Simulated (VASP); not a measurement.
Wanted: the native input for a VASP 6.6.1 run.

| Item | Value |
| --- | --- |
| Task | single point |
| Functional | PBEsol |
| Potentials or basis | VASP PAW PBE potentials, release 64 (K_sv, H, F) |
| Cutoff | 520 eV |
| k mesh | 2 × 2 × 2, shifted |
| Occupations | fermi-dirac, width 0.0689 eV |
| Spin | no spin polarisation |
| Dipole correction | no |
| Further INCAR settings | LREAL = Auto; ALGO = Normal; EDIFF = 1e-06; NBANDS = 62 |

The structure of KHF2 lies in POSCAR:

```
KHF2
1.0
    5.7075507632      0.0000000000      0.0000000000
    0.0000000000      5.7075507632      0.0000000000
    0.0000000000      0.0000000000      6.8551006521
K H F
4 4 8
Direct
   -0.0015598635     -0.0137451252      0.2606508775
    0.4366422838      0.5088091408      0.6711253756
    0.0181647092     -0.0159082247      0.7747705350
    0.5337587218      0.5554310652      0.2295614725
    0.0421229718      0.4836575467      0.0117689009
    0.5005891526     -0.0021743127      0.4970479899
    0.5291357231      0.0645469511      0.0711128873
   -0.0237792016      0.4582869445      0.5146780739
    0.1725719211      0.6348094218      0.0121646646
    0.6429873605      0.1358267376      0.5284815182
    0.3968856510      0.1807009771      0.0872623219
    0.8537590294      0.6322797904      0.5385241133
    0.3411766414      0.8509317221      0.4608806144
    0.9155792417      0.3548744609      0.0585114676
    0.1322046936      0.3298752964      0.4956580760
    0.6614621852      0.8705516965      0.0283679277
```

This cell differs from its parent crystal: dynamics (nvt langevin) at 800 K, volume x 1.02, from the last frame before.

The input as run:

INCAR

```
  PREC = Accurate
  ENCUT = 520
  EDIFF = 1E-6
  ISMEAR = -1
  SIGMA = 0.0689
  LREAL = Auto
  LASPH = T
  NELM = 100
  ALGO = Normal
  ISIF = 2
  LWAVE = F
  LCHARG = F
  GGA = PS
  NBANDS = 62
```

KPOINTS

```
Automatic mesh
0
Gamma
  2 2 2
  0.5 0.5 0.5
```

Potentials or basis: VASP PAW PBE potentials, release 64 (K_sv, H, F).

Launch:

```sh
$ cat potpaw_PBE.64/K_sv/POTCAR potpaw_PBE.64/H/POTCAR potpaw_PBE.64/F/POTCAR > POTCAR
$ mpirun -np 1 vasp_std > vasp.out
```

Results of the run:

| Property | Result |
| --- | --- |
| Pressure | 0.7 GPa |
| Largest force | 1.612 eV/Å |
| Band gap on the k mesh | 7.36 eV, direct |

Caveat: the k points lie up to 0.55 Å⁻¹ apart; the PAW data sets were made with another functional, which shifts forces and pressure a little.

Run time: 64 s on 1 thread of AMD EPYC 9R14 (Zen 4) (shared host), peak memory 0.27 GiB.
